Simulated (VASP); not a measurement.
# HfO2 in VASP: further runs

The runs below take HfO2 through single point, with PBE, r2SCAN.

All numbers are computed with VASP 6.6.1; they aren't measurements. Logs are shortened: lines on timing, memory, paths and dates and some standing lists are left out, and cuts for length are marked.

## 1. The cell of the first run

The cell holds a slab with vacuum, 3 atoms: a = 3.232 Å, b = 3.232 Å, c = 29.276 Å, α = 90.00°, β = 90.00°, γ = 120.00°.

## 2. Single point, PBE

File INCAR:

```
PREC = Accurate ; ENCUT = 520
EDIFF = 1E-6 ; ISMEAR = 0
SIGMA = 0.01 ; LREAL = False
LASPH = True ; NELM = 60
ALGO = Normal ; ISIF = 2
LWAVE = False ; LCHARG = False
LDIPOL = True ; IDIPOL = 3
DIPOL = 0.5 0.5 0.307 ; GGA = PE
NBANDS = 18
```

File KPOINTS:

```
Automatic mesh
0
Gamma
  12 12 1
```

File POSCAR:

```
HfO2
1.0
    3.2321282492      0.0000000000      0.0000000000
   -1.6160641246      2.7991051721      0.0000000000
    0.0000000000      0.0000000000     29.2760023432
Hf O
1 2
Direct
    0.0000000000      0.0000000000      0.3074190217
    0.3333333333      0.6666666667      0.3401968246
    0.6666666667      0.3333333333      0.2746412188
```

Potentials or basis: VASP PAW PBE potentials, release 64 (Hf_pv, O).

Command:

```console
> cat potpaw_PBE.64/Hf_pv/POTCAR potpaw_PBE.64/O/POTCAR > POTCAR
> mpirun -np 1 vasp_std > vasp.out
```

OUTCAR:

```text
PREC = Accurate
   ENCUT = 520
   EDIFF = 1E-6
   ISMEAR = 0
   LREAL = False
   LASPH = True
   NELM = 60
   ISIF = 2
   GGA = PE

 ion  position               nearest neighbor table
   1  0.000  0.000  0.307-   2 2.10   3 2.10   3 2.10   2 2.10   3 2.10   2 2.10
   2  0.333  0.667  0.340-   1 2.10   1 2.10   1 2.10
   3  0.667  0.333  0.275-   1 2.10   1 2.10   1 2.10

  LATTYP: Found a hexagonal cell.
 ALAT       =     3.2321282492
 C/A-ratio  =     9.0578096183

  Lattice vectors:

 A1 = (   3.2321282492,   0.0000000000,   0.0000000000)
 A2 = (  -1.6160641246,   2.7991051721,   0.0000000000)
 A3 = (   0.0000000000,   0.0000000000,  29.2760023432)

Analysis of symmetry for initial positions (statically):
=====================================================================
 Subroutine PRICEL returns:
 Original cell was already a primitive cell.

 Routine SETGRP: Setting up the symmetry group for a
 hexagonal supercell.

 Subroutine GETGRP returns: Found 12 space group operations
 (whereof  6 operations were pure point group operations)
 out of a pool of 24 trial point group operations.

The static configuration has the point symmetry C_3v.
 The point group associated with its full space group is D_3d.

Analysis of symmetry for dynamics (positions and initial velocities):
=====================================================================
 Subroutine PRICEL returns:
 Original cell was already a primitive cell.

 Routine SETGRP: Setting up the symmetry group for a
 hexagonal supercell.

 Subroutine GETGRP returns: Found 12 space group operations
 (whereof  6 operations were pure point group operations)
 out of a pool of 24 trial point group operations.

The dynamic configuration has the point symmetry C_3v.
 The point group associated with its full space group is D_3d.

 Subroutine INISYM returns: Found 12 space group operations
 (whereof  6 operations are pure point group operations),
 and found     1 'primitive' translations

----------------------------------------------------------------------------------------

                                     Primitive cell

  volume of cell :     264.8620

  direct lattice vectors                    reciprocal lattice vectors
     3.232128249  0.000000000  0.000000000     0.309393664  0.178628515  0.000000000
    -1.616064125  2.799105172  0.000000000     0.000000000  0.357257030  0.000000000
     0.000000000  0.000000000 29.276002343     0.000000000  0.000000000  0.034157669

  length of vectors
     3.232128249  3.232128249 29.276002343     0.357257030  0.357257030  0.034157669

  position of ions in fractional coordinates (direct lattice)
     0.000000000  0.000000000  0.307419022
     0.333333333  0.666666667  0.340196825
     0.666666667  0.333333333  0.274641219

  ion indices of the primitive-cell ions
   primitive index   ion index
                 1           1
                 2           2
                 3           3

----------------------------------------------------------------------------------------

 KPOINTS: Automatic mesh

Automatic generation of k-mesh.
 Grid dimensions read from file:
 generate k-points for:   12   12    1

 Generating k-lattice:

  Cartesian coordinates                     Fractional coordinates (reciprocal lattice)
     0.025782805  0.014885710  0.000000000     0.083333333  0.000000000  0.000000000
     0.000000000  0.029771419  0.000000000     0.000000000  0.083333333  0.000000000
     0.000000000  0.000000000  0.034157669     0.000000000  0.000000000  1.000000000

  Length of vectors
     0.029771419  0.029771419  0.034157669

  Shift w.r.t. Gamma in fractional coordinates (k-lattice)
     0.000000000  0.000000000  0.000000000

 Subroutine IBZKPT returns following result:
 ===========================================

 Found     19 irreducible k-points:

 Following reciprocal coordinates:
            Coordinates               Weight
  0.000000  0.000000  0.000000      1.000000
  0.083333  0.000000  0.000000      6.000000
  0.166667  0.000000  0.000000      6.000000
  0.250000  0.000000  0.000000      6.000000
  0.333333  0.000000  0.000000      6.000000
  0.416667  0.000000  0.000000      6.000000
[... 11 lines left out ...]
  0.333333  0.250000  0.000000     12.000000
  0.333333  0.333333  0.000000      2.000000
   k-points           NKPTS =     19   k-points in BZ     NKDIM =     19   number of bands    NBANDS=     18
   number of dos      NEDOS =    301   number of ions     NIONS =      3
   total plane-waves  NPLWV = 129024
   dimension x,y,z NGX =    24 NGY =   24 NGZ =  224
   dimension x,y,z NGXF=    48 NGYF=   48 NGZF=  448
   ions per type =               1   2
   NGX,Y,Z   is equivalent  to a cutoff of  12.34, 12.34, 12.72 a.u.
   NGXF,Y,Z  is equivalent  to a cutoff of  24.69, 24.69, 25.44 a.u.
 SYSTEM =  unknown system
   PREC   = accura    normal or accurate (medium, high low for compatibility)
   ISTART =      0    job   : 0-new  1-cont  2-samecut
   ICHARG =      2    charge: 1-file 2-atom 10-const
   ISPIN  =      1    spin polarized calculation?
   LNONCOLLINEAR =      F non collinear calculations
   LSORBIT =      F    spin-orbit coupling
   LASPH  =      T    aspherical Exc in radial PAW
   ENCUT  =  520.0 eV  38.22 Ry    6.18 a.u.   6.01  6.01 54.43*2*pi/ulx,y,z
   NELM   =     60;   NELMIN=  2; NELMDL= -5     # of ELM steps
   EDIFF  = 0.1E-05   stopping-criterion for ELM
   LREAL  =      F    real-space projection
   EDIFFG = 0.1E-04   stopping-criterion for IOM
   NSW    =      0    number of steps for IOM
   IBRION =     -1    ionic relax: 0-MD 1-quasi-New 2-CG
   NFREE  =      0    steps in history (QN), initial steepest desc. (CG)
   ISIF   =      2    stress and relaxation
   ISYM   =      2    0-nonsym 1-usesym 2-fastsym
   POTIM  = 0.5000    time-step for ionic-motion
   TEBEG  =    0.0;   TEEND  =   0.0 temperature during run
   PSTRESS=    0.0 pullay stress
   NELECT =      22.0000    total number of electrons
   NUPDOWN=      -1.0000    fix difference up-down
   EMIN   =  10.00;   EMAX   =-10.00  energy-range for DOS
   EFERMI =   0.00;   METHOD = LEGACY
   ISMEAR =     0;   SIGMA  =   0.01  broadening in eV -4-tet -1-fermi 0-gaus
   EFERMI_NEDOS =   21; number of points for ismear=-14 and -15
   IALGO  =     38    algorithm
   IMIX   =      4    mixing-type and parameters
     AMIX     =   0.40;   BMIX     =  1.00
     AMIX_MAG =   1.60;   BMIX_MAG =  1.00
  volume/ion in A,a.u.               =      88.29       595.79
  Fermi-wavevector in a.u.,A,eV,Ry     =   0.714292  1.349816  6.941873  0.510213
  Thomas-Fermi vector in A             =   1.802154
   LORBIT       =      0    0 simple, 1 ext, 2 COOP (PROOUT), +10 PAW based schemes
   GGA     = PE    functional components
   LHFCALC =     F    Hartree Fock is set to
   AEXX    =    0.0000 exact exchange contribution
   IVDW    =     0    specifies the selected vdW correction
   LEPSILON=     F    determine dielectric tensor
   LRPA    =     F    only Hartree local field effects (RPA)
 non-spin polarized calculation
 Gauss-broadening in eV      SIGMA  =   0.01
  energy-cutoff  :      520.00
  volume of cell :      264.86
 maximum number of plane-waves:      7236
   NGX = 13   NGY = 13   NGZ =109

 dipolmoment           0.000000      0.000000     -0.000038 electrons x Angstroem

 number of electron      22.0000009 magnetization

 dipolmoment           0.000000      0.000000      0.000003 electrons x Angstroem

 Free energy of the ion-electron system (eV)
  ---------------------------------------------------
  ext. energy  EPLUGINS =         0.00000000
  ---------------------------------------------------
  free energy    TOTEN  =       -29.83703153 eV

  energy without entropy =      -29.83703153  energy(sigma->0) =      -29.83703153

 E-fermi :  -6.3401     XC(G=0):  -1.9161

 val. band max:       -6.4960330835   @ k =   0.1667   0.1667   0.0000
 cond. band min:      -1.5523668973   @ k =   0.5000   0.0000   0.0000
 fundamental gap:      4.9436661862
 Fermi energy:        -6.3400986640

 k-point     1 :       0.0000    0.0000    0.0000
  band No.  band energies     occupation
      1     -35.5163      2.00000
      2     -35.0336      2.00000
      3     -35.0336      2.00000
      4     -23.6300      2.00000
      5     -21.7047      2.00000
      6     -10.1267      2.00000
[... 10 lines left out ...]
     17       1.4048      0.00000
     18       1.6742      0.00000

 k-point     2 :       0.0833    0.0000    0.0000
  band No.  band energies     occupation
      1     -35.5045      2.00000
      2     -35.0946      2.00000
      3     -35.0441      2.00000
      4     -23.5148      2.00000
      5     -21.7769      2.00000
      6     -10.0888      2.00000
[... 10 lines left out ...]
     17       1.5319      0.00000
     18       1.7931      0.00000

 k-point     3 :       0.1667    0.0000    0.0000
  band No.  band energies     occupation
      1     -35.4728      2.00000
      2     -35.2558      2.00000
      3     -35.0728      2.00000
      4     -23.2103      2.00000
      5     -21.9593      2.00000
      6      -9.9832      2.00000
[... 10 lines left out ...]
     17       1.9223      0.00000
     18       2.1505      0.00000

 k-point     4 :       0.2500    0.0000    0.0000
  band No.  band energies     occupation
      1     -35.4806      2.00000
      2     -35.4138      2.00000
      3     -35.1116      2.00000
      4     -22.8573      2.00000
      5     -22.1343      2.00000
      6      -9.9276      2.00000
[... 10 lines left out ...]
     17       2.5800      0.00000
     18       2.7551      0.00000

 k-point     5 :       0.3333    0.0000    0.0000
  band No.  band energies     occupation
      1     -35.6730      2.00000
      2     -35.3759      2.00000
      3     -35.1501      2.00000
      4     -22.7597      2.00000
      5     -22.0390      2.00000
      6     -10.2453      2.00000
[... 10 lines left out ...]
     17       3.4786      0.00000
     18       3.6067      0.00000

 k-point     6 :       0.4167    0.0000    0.0000
  band No.  band energies     occupation
      1     -35.8133      2.00000
      2     -35.3422      2.00000
      3     -35.1781      2.00000
      4     -22.8616      2.00000
      5     -21.7847      2.00000
      6     -10.6529      2.00000
[... 10 lines left out ...]
     17       4.3695      0.00000
     18       4.6314      0.00000

 k-point     7 :       0.5000    0.0000    0.0000
  band No.  band energies     occupation
      1     -35.8636      2.00000
      2     -35.3296      2.00000
      3     -35.1882      2.00000
      4     -22.9124      2.00000
      5     -21.6756      2.00000
      6     -10.8154      2.00000
[... 10 lines left out ...]
     17       4.5078      0.00000
     18       4.6104      0.00000

 k-point     8 :       0.0833    0.0833    0.0000
  band No.  band energies     occupation
      1     -35.4826      2.00000
      2     -35.2028      2.00000
      3     -35.0668      2.00000
      4     -23.3035      2.00000
      5     -21.9056      2.00000
      6     -10.0065      2.00000
[... 10 lines left out ...]
     17       1.7912      0.00000
     18       2.0317      0.00000
[... 124 lines left out ...]
     17       3.8344      0.00000
     18       3.9378      0.00000

 k-point    15 :       0.3333    0.1667    0.0000
  band No.  band energies     occupation
      1     -35.7551      2.00000
      2     -35.3423      2.00000
      3     -35.3000      2.00000
      4     -22.6298      2.00000
      5     -21.9627      2.00000
      6     -10.2481      2.00000
[... 10 lines left out ...]
     17       4.4913      0.00000
     18       4.7600      0.00000

 k-point    16 :       0.4167    0.1667    0.0000
  band No.  band energies     occupation
      1     -35.7882      2.00000
      2     -35.3310      2.00000
      3     -35.3215      2.00000
      4     -22.6755      2.00000
      5     -21.8667      2.00000
      6     -10.3779      2.00000
[... 10 lines left out ...]
     17       4.8280      0.00000
     18       5.6984      0.00000

 k-point    17 :       0.2500    0.2500    0.0000
  band No.  band energies     occupation
      1     -35.7016      2.00000
      2     -35.3821      2.00000
      3     -35.3189      2.00000
      4     -22.4434      2.00000
      5     -22.1505      2.00000
      6      -9.8827      2.00000
[... 10 lines left out ...]
     17       4.4586      0.00000
     18       4.6737      0.00000

 k-point    18 :       0.3333    0.2500    0.0000
  band No.  band energies     occupation
      1     -35.7039      2.00000
      2     -35.4547      2.00000
      3     -35.3164      2.00000
      4     -22.4480      2.00000
      5     -22.0680      2.00000
      6      -9.9007      2.00000
[... 10 lines left out ...]
     17       4.9795      0.00000
     18       5.7039      0.00000

 k-point    19 :       0.3333    0.3333    0.0000
  band No.  band energies     occupation
      1     -35.5959      2.00000
      2     -35.5959      2.00000
      3     -35.3120      2.00000
      4     -22.2440      2.00000
      5     -22.2440      2.00000
      6      -9.4414      2.00000
[... 10 lines left out ...]
     17       5.5512      0.00000
     18       6.3782      0.00000

------------------------ aborting loop because EDIFF is reached ----------------------------------------

 vacuum level on the upper side and lower side of the slab       (xc-potential included)        -0.007        -0.007

  FORCE on cell =-STRESS in cart. coord.  units (eV):
  Direction    XX          YY          ZZ          XY          YZ          ZX
  --------------------------------------------------------------------------------------
  -------------------------------------------------------------------------------------
  Total        0.4561444      0.4561444      0.2179718      0.0000000     -0.0000000      0.0000000
  in kB        2.7592645      2.7592645      1.3185342      0.0000000     -0.0000000      0.0000000
  external PRESSURE =       2.2790210 kB  Pullay stress =       0.0000000 kB

 VOLUME and BASIS-vectors are now :
 -----------------------------------------------------------------------------
  energy-cutoff  :      520.00
  volume of cell :      264.86
      direct lattice vectors                 reciprocal lattice vectors
     3.232128249  0.000000000  0.000000000     0.309393664  0.178628515  0.000000000
    -1.616064125  2.799105172  0.000000000     0.000000000  0.357257030  0.000000000
     0.000000000  0.000000000 29.276002343     0.000000000  0.000000000  0.034157669

 POSITION                                       TOTAL-FORCE (eV/Angst)
 -----------------------------------------------------------------------------------
      0.00000      0.00000      9.00000        -0.000000      0.000000      0.000000
     -0.00000      1.86607      9.95960         0.000000     -0.000000      0.138342
      1.61606      0.93304      8.04040        -0.000000      0.000000     -0.138342
 -----------------------------------------------------------------------------------
    total drift:                                0.000000      0.000000      0.000047

  FREE ENERGIE OF THE ION-ELECTRON SYSTEM (eV)
  ---------------------------------------------------
  free  energy   TOTEN  =       -29.8370315261 eV

  energy  without entropy=      -29.8370315261  energy(sigma->0) =      -29.83703153

 vacuum level on the upper side and lower side of the slab         1.364         1.364
```

Wall time 46 s (1 thread of Intel Xeon 6975P-C (Granite Rapids), shared host); peak memory 0.37 GiB.

Results:

| Item | Value |
| --- | --- |
| Free energy | -29.8370 eV |
| Largest force | 0.138 eV/Å |
| Band gap on the k mesh | 4.94 eV, indirect (least direct gap 5.18 eV) |

Forces on the atoms (eV/Å):
```
Hf   0.000  0.000  0.000
O    0.000  0.000  0.138
O    0.000  0.000 -0.138
```

Levels at points of the mesh, in eV from the valence-band top:
| k point | band 8 | band 9 | band 10 | band 11 | band 12 | band 13 | band 14 | band 15 |
| --- | --- | --- | --- | --- | --- | --- | --- | --- |
| (0.00, 0.00, 0.00) | -3.22 | -0.66 | -0.25 | -0.25 | 5.21 | 5.21 | 5.61 | 7.34 |
| (0.50, 0.00, 0.00) | -1.80 | -1.27 | -0.98 | -0.41 | 4.94 | 6.11 | 7.23 | 9.90 |

Caveat: spin-orbit coupling is left out, which moves the levels of the heavy elements.

## 3. Single point, r2SCAN

POSCAR is that of step 2.

File INCAR.step1:

```
PREC = Accurate
ENCUT = 520
ISMEAR = 0
SIGMA = 0.01
LREAL = F
LASPH = T
NELM = 100
LDIPOL = T
IDIPOL = 3
DIPOL = 0.5 0.5 0.307
NBANDS = 18
GGA = PE
ALGO = Normal
EDIFF = 1E-4
LWAVE = T
LCHARG = F
```

File INCAR.step2:

```
PREC = Accurate
ENCUT = 520
EDIFF = 1E-7
ISMEAR = 0
SIGMA = 0.01
LREAL = F
LASPH = T
NELM = 100
ALGO = Normal
ISIF = 2
LWAVE = F
LCHARG = F
LDIPOL = T
IDIPOL = 3
DIPOL = 0.5 0.5 0.307
METAGGA = R2SCAN
LMIXTAU = T
NBANDS = 18
ISTART = 1
```

KPOINTS is that of step 2.

Potentials or basis: VASP PAW PBE potentials, release 64 (Hf_pv, O).

Command:

```console
> cat potpaw_PBE.64/Hf_pv/POTCAR potpaw_PBE.64/O/POTCAR > POTCAR
> cp INCAR.step1 INCAR
> mpirun -np 1 vasp_std > vasp.out
> cp INCAR.step2 INCAR
> mpirun -np 1 vasp_std > vasp.out
```

Wall time 4.9 min (1 thread of Intel Xeon 6975P-C (Granite Rapids), shared host); peak memory 0.45 GiB.

Results (log left out):

```
Free energy            : -67.8935 eV
Largest force          : 0.216 eV/Å
Band gap on the k mesh : 5.48 eV, indirect (least direct gap 5.73 eV)
```

Forces on the atoms (eV/Å):
```
Hf   0.000  0.000  0.000
O    0.000  0.000 -0.216
O    0.000  0.000  0.216
```

Levels at points of the mesh, in eV from the valence-band top:
```csv
k point,band 7,band 8,band 9,band 10,band 11,band 12,band 13,band 14,band 15,band 16
"(0.00, 0.00, 0.00)",-3.70,-3.25,-0.65,-0.27,-0.27,5.74,5.74,6.33,8.13,8.17
"(0.50, 0.00, 0.00)",-2.61,-1.86,-1.27,-1.03,-0.42,5.48,6.66,7.77,10.51,11.68
```

Caveat: the PAW data sets were made with another functional, which shifts forces and pressure a little; spin-orbit coupling is left out, which moves the levels of the heavy elements.
